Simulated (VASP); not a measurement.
Crystal: Nb.

```
CELL_PARAMETERS angstrom
-1.65491 1.65491 1.65491
1.65491 -1.65491 1.65491
1.65491 1.65491 -1.65491
ATOMIC_POSITIONS crystal
Nb 0.00000 0.00000 0.00000
```

Base run:

| Property | Result |
| --- | --- |
| Program | VASP 6.6.1 |
| Functional | PBEsol |
| Potentials or basis | VASP PAW PBE potentials, release 64 (Nb_sv) |
| Cutoff | 520 eV |
| k mesh | 16 × 16 × 16 |
| Occupations | fermi-dirac, width 0.08 eV |
| Spin | no spin polarisation |

Its results: pressure -6.3 GPa.

Question: The run is repeated on the same cell with these changes: functional from PBEsol to r2SCAN. What comes out?

Answer: Pressure -1.3 GPa.

Caveats: the PAW data sets were made with another functional, which shifts forces and pressure a little.

Timing: of two timed runs behind this, the shorter needed 11 s of wall time and the longer 46 s, on one MPI rank of Intel Xeon 6975P-C (Granite Rapids). The hosts were shared with other jobs, which can slow a run.
